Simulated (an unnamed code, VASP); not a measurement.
# MoS2: VASP beside the unnamed code

POSCAR

```
MoS2
1.0
    3.1411847469      0.0000000000      0.0000000000
   -1.5705923735      2.7203457888      0.0000000000
    0.0000000000      0.0000000000      6.1247114470
Mo S
1 2
Direct
    0.0000000000      0.0000000000      0.5000000000
    0.3333333333      0.6666666667      0.2451443439
    0.6666666667      0.3333333333      0.7630193061
```

The input INCAR.step1:

```
  PREC = Accurate
  ENCUT = 550
  ISMEAR = 1
  SIGMA = 0.15
  LREAL = False
  LASPH = True
  NELM = 120
  NBANDS = 20
  GGA = PE
  ALGO = Normal
  EDIFF = 1E-5
  LWAVE = True
  LCHARG = False
  GGA_COMPAT = False
```

File INCAR.step2:

```
  PREC = Accurate
  ENCUT = 550
  EDIFF = 1E-6
  ISMEAR = 1
  SIGMA = 0.15
  LREAL = False
  LASPH = True
  NELM = 120
  ALGO = Normal
  ISIF = 2
  LWAVE = False
  LCHARG = False
  METAGGA = R2SCAN
  LMIXTAU = True
  NBANDS = 20
  ISTART = 1
  GGA_COMPAT = False
```

Contents of KPOINTS:

```
regular mesh
0
Gamma
  18 18 8
```

Input for the unnamed code:

```yaml
crystal:
  lattice:
    - [3.1411847469, 0.0, 0.0]
    - [-1.5705923735, 2.7203457888, 0.0]
    - [0.0, 0.0, 6.124711447]
  atoms:
    - { symbol: Mo, position: [0.0, 0.0, 0.5] }
    - { symbol: S, position: [0.3333333333, 0.6666666667, 0.2451443439] }
    - { symbol: S, position: [0.6666666667, 0.3333333333, 0.7630193061] }
kpoints:
  mp_grid: { grid: [18, 18, 8] }
hamiltonian:
  xc: r2scan
scf:
  occupations: { method: cold, width: 0.1 }
  initial_density: { chi_scale: 0.1 }
output:
  forces: true
  eigenvalues: true
  stress: true
```

Alike in both runs: task single point; functional r2SCAN; k mesh 18 × 18 × 8; no spin polarisation.

|  | VASP | unnamed code |
| --- | --- | --- |
| version | VASP 6.6.1 | unnamed code |
| potentials or method | VASP PAW PBE potentials, release 64 (Mo_sv, S) | scalar-relativistic, plane waves, PAW |
| plane-wave cutoff (eV) | 550 | 500 |
| occupations | methfessel-paxton of order 1, width 0.15 eV | cold, width 0.1 eV |
| valence electrons in the cell | 26 | 26 |

The unnamed code gave:

```
gap on the k mesh at the Fermi level (eV)                     : none
pressure (GPa)                                                : 4.3
traceless stress, the component that is largest in VASP (GPa) : -2.54
rms of the force components (eV/Å)                            : 0.239
```

**Question.** What did VASP give for the same quantities?

**Answer.** gap on the k mesh at the Fermi level (eV): none; pressure (GPa): 4.4; traceless stress, the component that is largest in VASP (GPa): -2.59; rms of the force components (eV/Å): 0.239.

VASP's potentials were made for PBE, not for r2SCAN. Atom by atom the forces differ by 0.001 eV/Å (rms over components). A gap of «none» marks a metal or a gap that the smearing closes.

Time and hardware:

|  | VASP | unnamed code |
| --- | --- | --- |
| wall time | not given | 48 s |
| run on | 1 core | 1 thread |
| processor | virtual AMD Turin | Arm Neoverse V1 |
| launch command | `mpirun -np 1 vasp_std > vasp.out` | `dft run input.yaml --threads 1 --pin off --max-ram 2560MiB --backend cpu --events-out ev --progress --plain --runs-dir out` |

Each time is that of a single run on a host shared with other jobs, which can slow it. A time includes anything else that the run computed. The unnamed code was a development build.
